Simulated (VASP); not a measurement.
**AlN: single point with PBE+D3(BJ)**

AlN, a slab with vacuum:

```
Al N
1.0
     3.12108    0.00000    0.00000
    -1.56054    2.70294    0.00000
     0.00000    0.00000   17.50000
Al N
2 2
Direct
  0.33333 0.66667 0.25714
  0.55556 0.44444 0.52571
  0.66667 0.33333 0.25714
  0.22222 0.77778 0.52571
```

This cell differs from its parent crystal: layers slid over each other.

```json
{
  "Program": "VASP 6.6.1",
  "Task": "single point",
  "Functional": "PBE",
  "Dispersion": "D3(BJ)",
  "Potentials or basis": "VASP PAW PBE potentials, release 64 (Al, N)",
  "Cutoff": "520 eV",
  "k mesh": "9 × 9 × 1",
  "Occupations": "gaussian, width 0.05 eV",
  "Spin": "no spin polarisation",
  "Dipole correction": "yes",
  "Further INCAR settings": "ALGO = Normal; EDIFF = 1e-06; NBANDS = 16; NELMDL = -8"
}
```

* Largest force: 0.067 eV/Å
* Band gap on the k mesh: 2.56 eV (least direct gap 3.28 eV)
* Dispersion energy per atom: -0.111 eV

Forces on the atoms (eV/Å):
```
Al  -0.004  0.002  0.066
Al   0.004 -0.002 -0.066
N   -0.003  0.002  0.007
N    0.003 -0.002 -0.007
```

Levels at points of the mesh, in eV from the valence-band top:
```csv
k point,band 4,band 5,band 6,band 7,band 8,band 9,band 10,band 11,band 12,band 13
"(0.00, 0.00, 0.00)",-2.11,-0.72,-0.72,-0.72,-0.72,2.56,3.52,4.91,5.84,6.22
```

Run time: 58 s on 1 thread of Intel Xeon 8481C, with other jobs on the host, peak memory 0.28 GiB.

Caveat: the cell differs from its parent crystal (layers slid over each other).
